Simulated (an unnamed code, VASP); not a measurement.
# AlNi in VASP and in the unnamed code

The input INCAR:

```
PREC     = Accurate       # precision mode
ENCUT    = 520            # plane-wave cutoff, eV
EDIFF    = 1E-6           # SCF threshold, eV
ISMEAR   = 0              # smearing method
SIGMA    = 0.1            # smearing width, eV
LREAL    = False          # projectors in reciprocal space
LASPH    = True           # aspherical terms in the spheres
NELM     = 60             # most SCF steps
ALGO     = Normal         # electronic algorithm
ISIF     = 2              # what is computed and relaxed
LWAVE    = False          # write WAVECAR
LCHARG   = False          # write CHGCAR
LDIPOL   = True         
IDIPOL   = 3            
DIPOL    = 0.5 0.5 0.500
GGA      = PS             # functional
NBANDS   = 36             # bands
```

KPOINTS

```
regular mesh
0
Gamma
  1 1 1
```

POSCAR

```
AlNi
1.0
    2.8621655562      0.0000000000      0.0000000000
    0.0000000000      2.8621655562      0.0000000000
    0.0000000000      0.0000000000     25.0175794467
Ni Al
4 4
Direct
    0.5000000000      0.5000000000      0.2997891949
    0.5000000000      0.5000000000      0.4141953692
    0.5000000000      0.5000000000      0.5286015436
    0.5000000000      0.5000000000      0.6430077179
    0.0000000000      0.0000000000      0.3569922821
    0.0000000000      0.0000000000      0.4713984564
    0.0000000000      0.0000000000      0.5858046308
    0.0000000000      0.0000000000      0.7002108051
```

Input for the unnamed code:

```yaml
crystal:
  lattice:
    - [2.8621655562, 0.0, 0.0]
    - [0.0, 2.8621655562, 0.0]
    - [0.0, 0.0, 25.0175794467]
  atoms:
    - { symbol: Ni, position: [0.5, 0.5, 0.2997891949] }
    - { symbol: Al, position: [0.0, 0.0, 0.3569922821] }
    - { symbol: Ni, position: [0.5, 0.5, 0.4141953692] }
    - { symbol: Al, position: [0.0, 0.0, 0.4713984564] }
    - { symbol: Ni, position: [0.5, 0.5, 0.5286015436] }
    - { symbol: Al, position: [0.0, 0.0, 0.5858046308] }
    - { symbol: Ni, position: [0.5, 0.5, 0.6430077179] }
    - { symbol: Al, position: [0.0, 0.0, 0.7002108051] }
basis:
  ecutwfc: 420
kpoints:
  mp_grid: { grid: [1, 1, 1] }
hamiltonian:
  xc: pbesol
scf:
  occupations: { method: gaussian, width: 0.1 }
output:
  forces: true
  stress: true
  eigenvalues: true
efield:
  axis: 3
  dipole_correction: true
  ramp_width: 0.04
```

Alike in both runs: task single point; functional PBEsol; k mesh 1 × 1 × 1; occupations gaussian, width 0.1 eV; no spin polarisation.

```csv
,VASP,unnamed code
version,VASP 6.6.1,unnamed code
potentials or method,"VASP PAW PBE potentials, release 64 (Ni, Al)","scalar-relativistic, plane waves, PAW"
plane-wave cutoff (eV),520,420
valence electrons in the cell,52,84
```

VASP gave:

| Quantity | Value |
| --- | --- |
| gap on the k mesh at the Fermi level (eV) | 0.12 |
| least direct gap on the mesh (eV) | 0.12 |
| rms of the force components (eV/Å) | 1.062 |

What did the unnamed code give for the same quantities?

gap on the k mesh at the Fermi level (eV): 0.11; least direct gap on the mesh (eV): 0.11; rms of the force components (eV/Å): 1.061.

VASP's potentials were made for PBE, not for PBEsol. VASP's potentials hold 52 valence electrons a cell and the unnamed code's 84, so a difference there can come from the potentials and not from the codes. The unnamed code's warnings: vacuum below fermi.

How long it took:

- unnamed code: 3 s of wall time on 1 thread of an Arm Neoverse V2, started by `dft run input.yaml --threads 1 --pin off --max-ram 2560MiB --backend cpu --events-out ev --progress --plain --runs-dir out`.

Each time is that of a single run on a host shared with other jobs, which can slow it. A time includes anything else that the run computed. The unnamed code was a development build. These times show the scale of the cost.
